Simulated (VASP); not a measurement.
# SiGe in VASP: a series of runs, part 2 of 2

VASP 6.6.1. The steps go on from the part before.

### 5 Single point, PBE+D3(BJ) (layers slid over each other)

File INCAR:

```
ALGO = Normal
DIPOL = 0.5 0.5 0.373
EDIFF = 1E-6
ENCUT = 410
GGA = PE
GGA_COMPAT = False
IDIPOL = 3
ISIF = 2
ISMEAR = 0
IVDW = 12
LASPH = True
LCHARG = False
LDIPOL = True
LREAL = False
LWAVE = False
NBANDS = 26
NELM = 120
NELMDL = -8
PREC = Accurate
SIGMA = 0.1
```

File KPOINTS:

```
k-points
0
Gamma
  9 9 1
```

File POSCAR:

```
SiGe
1.0
    3.9205605378      0.0000000000      0.0000000000
   -1.9602802689      3.3953050228      0.0000000000
    0.0000000000      0.0000000000     18.6764415326
Si Ge
2 2
Direct
    0.3333333333      0.6666666667      0.2724405909
    0.5000000000      1.0000000000      0.5057945067
    0.6666666667      0.3333333333      0.2409452567
    0.8333333333      0.6666666667      0.4742991726
```

Potentials or basis: VASP PAW PBE potentials, release 64 (Si, Ge_d).

Started as:

```bash
$ cat potpaw_PBE.64/Si/POTCAR potpaw_PBE.64/Ge_d/POTCAR > POTCAR
$ mpirun -np 1 vasp_std > vasp.out
```

OUTCAR:

```text
EDIFF = 1E-6
   ENCUT = 410
   GGA = PE
   ISIF = 2
   ISMEAR = 0
   IVDW = 12
   LASPH = True
   LREAL = False
   NELM = 120
   NELMDL = -8
   PREC = Accurate
 IVDW          = 12

 ion  position               nearest neighbor table
   1  0.333  0.667  0.272-   3 2.34   3 2.34   3 2.34
   2  0.500  0.000  0.506-   4 2.34   4 2.34   4 2.34
   3  0.667  0.333  0.241-   1 2.34   1 2.34   1 2.34
   4  0.833  0.667  0.474-   2 2.34   2 2.34   2 2.34

  LATTYP: Found a hexagonal cell.
 ALAT       =     3.9205605378
 C/A-ratio  =     4.7637171656

  Lattice vectors:

 A1 = (   3.9205605378,   0.0000000000,   0.0000000000)
 A2 = (  -1.9602802689,   3.3953050228,   0.0000000000)
 A3 = (   0.0000000000,   0.0000000000,  18.6764415326)

Analysis of symmetry for initial positions (statically):
=====================================================================
 Subroutine PRICEL returns:
 Original cell was already a primitive cell.

 Routine SETGRP: Setting up the symmetry group for a
 hexagonal supercell.

 Subroutine GETGRP returns: Found  2 space group operations
 (whereof  2 operations were pure point group operations)
 out of a pool of 24 trial point group operations.

The static configuration has the point symmetry C_1h.

Analysis of symmetry for dynamics (positions and initial velocities):
=====================================================================
 Subroutine PRICEL returns:
 Original cell was already a primitive cell.

 Routine SETGRP: Setting up the symmetry group for a
 hexagonal supercell.

 Subroutine GETGRP returns: Found  2 space group operations
 (whereof  2 operations were pure point group operations)
 out of a pool of 24 trial point group operations.

The dynamic configuration has the point symmetry C_1h.

 Subroutine INISYM returns: Found  2 space group operations
 (whereof  2 operations are pure point group operations),
 and found     1 'primitive' translations

----------------------------------------------------------------------------------------

                                     Primitive cell

  volume of cell :     248.6114

  direct lattice vectors                    reciprocal lattice vectors
     3.920560538  0.000000000  0.000000000     0.255065568  0.147262174  0.000000000
    -1.960280269  3.395305023  0.000000000     0.000000000  0.294524349  0.000000000
     0.000000000  0.000000000 18.676441533     0.000000000  0.000000000  0.053543390

  length of vectors
     3.920560538  3.920560538 18.676441533     0.294524349  0.294524349  0.053543390

  position of ions in fractional coordinates (direct lattice)
     0.333333333  0.666666667  0.272440591
     0.500000000  0.000000000  0.505794507
     0.666666667  0.333333333  0.240945257
     0.833333333  0.666666667  0.474299173

  ion indices of the primitive-cell ions
   primitive index   ion index
                 1           1
                 2           2
                 3           3
                 4           4

----------------------------------------------------------------------------------------

 KPOINTS: k-points

Automatic generation of k-mesh.
 Grid dimensions read from file:
 generate k-points for:    9    9    1

[... 42 lines left out ...]
 -0.222222 -0.444444  0.000000      4.000000
  0.444444  0.333333  0.000000      4.000000
   k-points           NKPTS =     25   k-points in BZ     NKDIM =     25   number of bands    NBANDS=     26
   number of dos      NEDOS =    301   number of ions     NIONS =      4
   total plane-waves  NPLWV =  98784
   dimension x,y,z NGX =    28 NGY =   28 NGZ =  126
   dimension x,y,z NGXF=    56 NGYF=   56 NGZF=  252
   ions per type =               2   2
   NGX,Y,Z   is equivalent  to a cutoff of  11.87, 11.87, 11.22 a.u.
   NGXF,Y,Z  is equivalent  to a cutoff of  23.75, 23.75, 22.43 a.u.
 SYSTEM =  unknown system
   PREC   = accura    normal or accurate (medium, high low for compatibility)
   ISTART =      0    job   : 0-new  1-cont  2-samecut
   ICHARG =      2    charge: 1-file 2-atom 10-const
   ISPIN  =      1    spin polarized calculation?
   LNONCOLLINEAR =      F non collinear calculations
   LSORBIT =      F    spin-orbit coupling
   LASPH  =      T    aspherical Exc in radial PAW
   ENCUT  =  410.0 eV  30.13 Ry    5.49 a.u.   6.47  6.47 30.83*2*pi/ulx,y,z
   NELM   =    120;   NELMIN=  2; NELMDL= -8     # of ELM steps
   EDIFF  = 0.1E-05   stopping-criterion for ELM
   LREAL  =      F    real-space projection
   EDIFFG = 0.1E-04   stopping-criterion for IOM
   NSW    =      0    number of steps for IOM
   IBRION =     -1    ionic relax: 0-MD 1-quasi-New 2-CG
   NFREE  =      0    steps in history (QN), initial steepest desc. (CG)
   ISIF   =      2    stress and relaxation
   ISYM   =      2    0-nonsym 1-usesym 2-fastsym
   POTIM  = 0.5000    time-step for ionic-motion
   TEBEG  =    0.0;   TEEND  =   0.0 temperature during run
   PSTRESS=    0.0 pullay stress
   NELECT =      36.0000    total number of electrons
   NUPDOWN=      -1.0000    fix difference up-down
   EMIN   =  10.00;   EMAX   =-10.00  energy-range for DOS
   EFERMI =   0.00;   METHOD = LEGACY
   ISMEAR =     0;   SIGMA  =   0.10  broadening in eV -4-tet -1-fermi 0-gaus
   EFERMI_NEDOS =   21; number of points for ismear=-14 and -15
   IALGO  =     38    algorithm
   IMIX   =      4    mixing-type and parameters
     AMIX     =   0.40;   BMIX     =  1.00
     AMIX_MAG =   1.60;   BMIX_MAG =  1.00
  volume/ion in A,a.u.               =      62.15       419.43
  Fermi-wavevector in a.u.,A,eV,Ry     =   0.859677  1.624554 10.055311  0.739045
  Thomas-Fermi vector in A             =   1.977068
   LORBIT       =      0    0 simple, 1 ext, 2 COOP (PROOUT), +10 PAW based schemes
   GGA     = PE    functional components
   LHFCALC =     F    Hartree Fock is set to
   AEXX    =    0.0000 exact exchange contribution
   IVDW    =    12    specifies the selected vdW correction
   LEPSILON=     F    determine dielectric tensor
   LRPA    =     F    only Hartree local field effects (RPA)
 non-spin polarized calculation
 Gauss-broadening in eV      SIGMA  =   0.10
  energy-cutoff  :      410.00
  volume of cell :      248.61
 maximum number of plane-waves:      4741
 NGX is ok and might be reduce to    28
   NGX = 13   NGY = 13   NGZ = 61

 dipolmoment           0.000000      0.000000     -0.000010 electrons x Angstroem

 number of electron      35.9999979 magnetization

 dipolmoment           0.000000      0.000000      0.009733 electrons x Angstroem

 Free energy of the ion-electron system (eV)
  ---------------------------------------------------
  ext. energy  EPLUGINS =         0.00000000
  ---------------------------------------------------
  free energy    TOTEN  =       -17.56340775 eV

  energy without entropy =      -17.56340502  energy(sigma->0) =      -17.56340638

 E-fermi :  -1.2138     XC(G=0):  -4.3152

 val. band max:       -1.4793913980   @ k =   0.3333   0.3333   0.0000
 cond. band min:      -0.9377086664   @ k =   0.4444   0.1111   0.0000
 fundamental gap:      0.5416827317
 Fermi energy:        -1.2138222791

 k-point     1 :       0.0000    0.0000    0.0000
  band No.  band energies     occupation
      1     -25.5761      2.00000
      2     -25.5560      2.00000
      3     -25.5446      2.00000
      4     -25.5444      2.00000
      5     -25.5237      2.00000
      6     -25.5232      2.00000
[... 685 lines left out ...]
     25       4.5578      0.00000
     26       5.4185      0.00000

 [... further k-points ...]

------------------------ aborting loop because EDIFF is reached ----------------------------------------

 vacuum level on the upper side and lower side of the slab       (xc-potential included)        -0.071        -0.172

 Edisp (eV)   -0.90552

 E8    (eV) :    -0.4006

  FORCE on cell =-STRESS in cart. coord.  units (eV):
  Direction    XX          YY          ZZ          XY          YZ          ZX
  --------------------------------------------------------------------------------------
  -------------------------------------------------------------------------------------
  Total      -0.39004    -0.29762    -0.73990     0.00000     0.10557     0.00000
  in kB      -2.51359    -1.91802    -4.76826     0.00000     0.68035     0.00000
  external pressure =       -3.07 kB  Pullay stress =        0.00 kB

 VOLUME and BASIS-vectors are now :
 -----------------------------------------------------------------------------
  energy-cutoff  :      410.00
  volume of cell :      248.61
      direct lattice vectors                 reciprocal lattice vectors
     3.920560538  0.000000000  0.000000000     0.255065568  0.147262174  0.000000000
    -1.960280269  3.395305023  0.000000000     0.000000000  0.294524349  0.000000000
     0.000000000  0.000000000 18.676441533     0.000000000  0.000000000  0.053543390

 POSITION                                       TOTAL-FORCE (eV/Angst)
 -----------------------------------------------------------------------------------
     -0.00000      2.26354      5.08822        -0.000000      0.001688      0.133494
      1.96028      0.00000      9.44644         0.000000      0.017835     -0.026851
      1.96028      1.13177      4.50000         0.000000     -0.023247      0.020894
      1.96028      2.26354      8.85822        -0.000000      0.003724     -0.127537
 -----------------------------------------------------------------------------------
    total drift:                               -0.000000     -0.000022      0.002163

  FREE ENERGIE OF THE ION-ELECTRON SYSTEM (eV)
  ---------------------------------------------------
  free  energy   TOTEN  =       -18.4689324744 eV

  energy  without entropy=      -18.4689297485  energy(sigma->0) =      -18.46893111

 vacuum level on the upper side and lower side of the slab         3.336         3.230
```

OSZICAR:

```text
N       E                     dE             d eps       ncg     rms          rms(c)
DAV:   1     0.223750327437E+03    0.22375E+03   -0.16023E+04  1530   0.157E+03
DAV:   2     0.129362017173E+02   -0.21081E+03   -0.20410E+03  1510   0.360E+02
DAV:   3    -0.167391504759E+02   -0.29675E+02   -0.29552E+02  1826   0.128E+02
[... 16 lines left out ...]
DAV:  20    -0.175633579648E+02   -0.89465E-04   -0.50592E-06  1290   0.902E-03    0.279E-03
DAV:  21    -0.175633891492E+02   -0.31184E-04   -0.24608E-06  1122   0.762E-03    0.898E-04
DAV:  22    -0.175634056837E+02   -0.16534E-04   -0.83643E-07  1102   0.273E-03    0.631E-04
DAV:  23    -0.175634067595E+02   -0.10758E-05   -0.30964E-08  1208   0.122E-03    0.242E-04
DAV:  24    -0.175634077451E+02   -0.98565E-06   -0.48909E-08  1060   0.823E-04
   1 F= -.18468932E+02 E0= -.18468931E+02  d E =-.272597E-05
```

stdout:

```text
POSCAR found type information on POSCAR SiGe
 POSCAR found :  2 types and       4 ions
 scaLAPACK will be used
 LDA part: xc-table for (Slater+PW92), standard interpolation
 POSCAR, INCAR and KPOINTS ok, starting setup
 FFT: planning ... GRIDC
 FFT: planning ... GRID_SOFT
 FFT: planning ... GRID
 WAVECAR not read
 entering main loop
```

Wall time 2.7 min (1 thread of Intel Xeon Platinum 8488C (Sapphire Rapids), shared host); peak memory 0.36 GiB.

What came out:

```
Free energy                : -18.4689 eV
Largest force              : 0.134 eV/Å
Band gap on the k mesh     : 0.54 eV (least direct gap 0.61 eV)
Dispersion energy per atom : -0.226 eV
```

Forces on the atoms (eV/Å):
```
Si   0.000  0.002  0.133
Si   0.000  0.018 -0.027
Ge   0.000 -0.023  0.021
Ge   0.000  0.004 -0.128
```

Levels at points of the mesh, in eV from the valence-band top:
```csv
k point,band 16,band 17,band 18,band 19,band 20,band 21
"(0.00, 0.00, 0.00)",-0.50,-0.47,-0.45,1.57,1.59,2.46
```

Caveat: the cell differs from its parent crystal (layers slid over each other).

### 6 Single point, PBE+D3(BJ) (layers slid over each other)

File INCAR:

```
SYSTEM = SiGe
ALGO = Normal ; DIPOL = 0.5 0.5 0.388
EDIFF = 1E-6 ; ENCUT = 410
GGA = PE ; GGA_COMPAT = .FALSE.
IDIPOL = 3 ; ISIF = 2
ISMEAR = 0 ; IVDW = 12
LASPH = .TRUE. ; LCHARG = .FALSE.
LDIPOL = .TRUE. ; LREAL = .FALSE.
LWAVE = .FALSE. ; NBANDS = 26
NELM = 120 ; NELMDL = -8
PREC = Accurate ; SIGMA = 0.1
```

File KPOINTS:

```
k-points
0
G
  9 9 1
  0 0 0
```

File POSCAR:

```
SiGe
1.0
    3.9205605378      0.0000000000      0.0000000000
   -1.9602802689      3.3953050228      0.0000000000
    0.0000000000      0.0000000000     18.6764415326
Si Ge
2 2
Direct
    0.3333333333      0.6666666667      0.2724405909
    0.5000000000      1.0000000000      0.5341725036
    0.6666666667      0.3333333333      0.2409452567
    0.8333333333      0.6666666667      0.5026771695
```

Potentials or basis: VASP PAW PBE potentials, release 64 (Si, Ge_d).

Started as:

```bash
$ cat potpaw_PBE.64/Si/POTCAR potpaw_PBE.64/Ge_d/POTCAR > POTCAR
$ mpirun -np 1 vasp_std > vasp.out
```

It took 2.7 min on 1 thread of Intel Xeon Platinum 8488C (Sapphire Rapids), shared host; peak memory 0.35 GiB.

Results (log left out):

| Quantity | Value |
| --- | --- |
| Free energy | -18.3902 eV |
| Largest force | 0.093 eV/Å |
| Band gap on the k mesh | 0.31 eV |
| Dispersion energy per atom | -0.210 eV |

Forces on the atoms (eV/Å):
```
Si   0.000  0.005  0.092
Si   0.000  0.005 -0.043
Ge   0.000 -0.007  0.042
Ge   0.000 -0.003 -0.091
```

Levels at points of the mesh, in eV from the valence-band top:
| k point | band 15 | band 16 | band 17 | band 18 | band 19 | band 20 | band 21 | band 22 |
| --- | --- | --- | --- | --- | --- | --- | --- | --- |
| (0.00, 0.00, 0.00) | -0.65 | -0.65 | -0.63 | -0.62 | 1.43 | 1.43 | 2.26 | 3.38 |

Caveat: the cell differs from its parent crystal (layers slid over each other).

### 7 The runs side by side

| cell | gap on the mesh (eV) | largest force (eV/Å) |
| --- | --- | --- |
| as given, atomic positions A | 0.36 | 0.15 |
| as given, atomic positions B | 0.45 | 0.12 |
| as given, atomic positions C | 0.18 | 0.06 |
| as given, atomic positions D | 0.54 | 0.13 |
| as given, atomic positions E | 0.31 | 0.09 |

Alike in all rows: task single point; level PBE+D3(BJ); potentials or basis VASP PAW PBE potentials, release 64 (Si, Ge_d); no spin polarisation; k mesh 9 × 9 × 1; cutoff (eV) 410; smearing gaussian 0.1 eV.

Total energies depend on the potentials used, so only differences within one code and one set of settings carry meaning.
